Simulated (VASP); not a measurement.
Set up this calculation in VASP 6.6.1, as the native input.

```
Task                   : single point
Functional             : PBE
Potentials or basis    : VASP PAW PBE potentials, release 64 (Ga_d, Ge_d)
Cutoff                 : 520 eV
k mesh                 : 12 × 12 × 1
Occupations            : gaussian, width 0.1 eV
Spin                   : no spin polarisation
Dipole correction      : yes
Further INCAR settings : ALGO = Normal; EDIFF = 1e-06; NBANDS = 42
```

The structure of GaGe4 lies in POSCAR:

```
GaGe4
1.0
    4.2304121453      0.0000000000      0.0000000000
   -2.1152060727      3.6636443863      0.0000000000
    0.0000000000      0.0000000000     32.3837941600
Ga Ge
1 4
Direct
    0.0000000000      0.0000000000      0.2933566077
    0.3333333333      0.6666666667      0.2272075581
    0.6666666667      0.3333333333      0.2272075581
    0.3333333333      0.6666666667      0.3595056574
    0.6666666667      0.3333333333      0.3595056574
```

The input as run:

INCAR

```
PREC = Accurate
ENCUT = 520
EDIFF = 1E-6
ISMEAR = 0
SIGMA = 0.1
LREAL = F
LASPH = T
NELM = 80
ALGO = Normal
ISIF = 2
LWAVE = F
LCHARG = T
LDIPOL = T
IDIPOL = 3
DIPOL = 0.5 0.5 0.293
GGA = PE
LELF = T
LVHAR = T
LVACPOTAV = T
NBANDS = 42
```

KPOINTS

```
regular mesh
0
Gamma
  12 12 1
```

Potentials or basis: VASP PAW PBE potentials, release 64 (Ga_d, Ge_d).

The run is started by

```sh
$ cat potpaw_PBE.64/Ga_d/POTCAR potpaw_PBE.64/Ge_d/POTCAR > POTCAR
$ mpirun -np 1 vasp_std > vasp.out
```

Results of the run:

| Property | Result |
| --- | --- |
| Largest force | 0.064 eV/Å |

Run time: 5.9 min on 1 thread of Intel(R) Xeon(R) 6975P-C (Granite Rapids), on a shared host, peak memory 0.72 GiB.
